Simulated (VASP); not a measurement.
Write the native input for VASP 6.6.1 that does the following.

- Task: single point
- Functional: PBE
- Potentials or basis: VASP PAW PBE potentials, release 64 (Ta_pv, N)
- Cutoff: 600 eV
- k mesh: 6 × 6 × 4
- Occupations: gaussian, width 0.1 eV
- Spin: collinear spin
- Starting moments: [1.0, 1.0, 0.0, 0.0] μB
- Dipole correction: no
- Further INCAR settings: ALGO = Normal; EDIFF = 1e-06; NBANDS = 28

The structure of TaN lies in POSCAR:

```
TaN
1.0
    3.0837790087      0.0000000000      0.0000000000
   -1.5418895044      2.6706309612      0.0000000000
    0.0000000000      0.0000000000      5.0236770767
Ta N
2 2
Direct
    0.3333333333      0.6666666667     -0.0008683109
    0.6666666667      0.3333333333      0.4991316891
    0.3333333333      0.6666666667      0.3758683109
    0.6666666667      0.3333333333      0.8758683109
```

The input as run:

INCAR

```
SYSTEM = TaN
PREC     = Accurate       ! precision mode
ENCUT    = 600            ! plane-wave cutoff, eV
EDIFF    = 1E-6           ! SCF threshold, eV
ISMEAR   = 0              ! smearing method
SIGMA    = 0.1            ! smearing width, eV
LREAL    = .FALSE.        ! projectors in reciprocal space
LASPH    = .TRUE.         ! aspherical terms in the spheres
NELM     = 200            ! most SCF steps
ALGO     = Normal         ! electronic algorithm
ISIF     = 2              ! what is computed and relaxed
LWAVE    = .FALSE.        ! write WAVECAR
LCHARG   = .FALSE.        ! write CHGCAR
ISPIN    = 2              ! spin polarisation
MAGMOM   = 1 1 0 0        ! initial moments
LORBIT   = 11             ! projections on sites
LMAXMIX  = 4              ! l up to which the mixer works
GGA      = PE             ! functional
NBANDS   = 28             ! bands
GGA_COMPAT= .FALSE.
```

KPOINTS

```
regular mesh
0
G
  6 6 4
  0 0 0
```

Potentials or basis: VASP PAW PBE potentials, release 64 (Ta_pv, N).

Command:

```console
$ cat potpaw_PBE.64/Ta_pv/POTCAR potpaw_PBE.64/N/POTCAR > POTCAR
$ mpirun -np 1 vasp_std > vasp.out
```

It gave:

```json
{
  "Pressure": "113.2 GPa",
  "Largest force": "1.638 eV/Å",
  "Band gap on the k mesh": "zero (filled and empty bands overlap)",
  "Net moment": "0.00 μB per cell",
  "Valence electrons inside the program's atomic spheres": "Ta 9.67; N 4.01"
}
```

Caveat: the k points lie up to 0.39 Å⁻¹ apart, too coarse for converged energies and pressures of a metal; spin-orbit coupling is left out, which moves the levels of the heavy elements; forces of over 1 eV/Å act on the atoms, so gaps and moduli don't describe the material at rest.

It took 87 s on 1 thread of Intel(R) Xeon(R) Platinum 8259CL CPU @ 2.50GHz (Skylake/Cascade Lake) (shared host), peak memory 0.22 GiB.
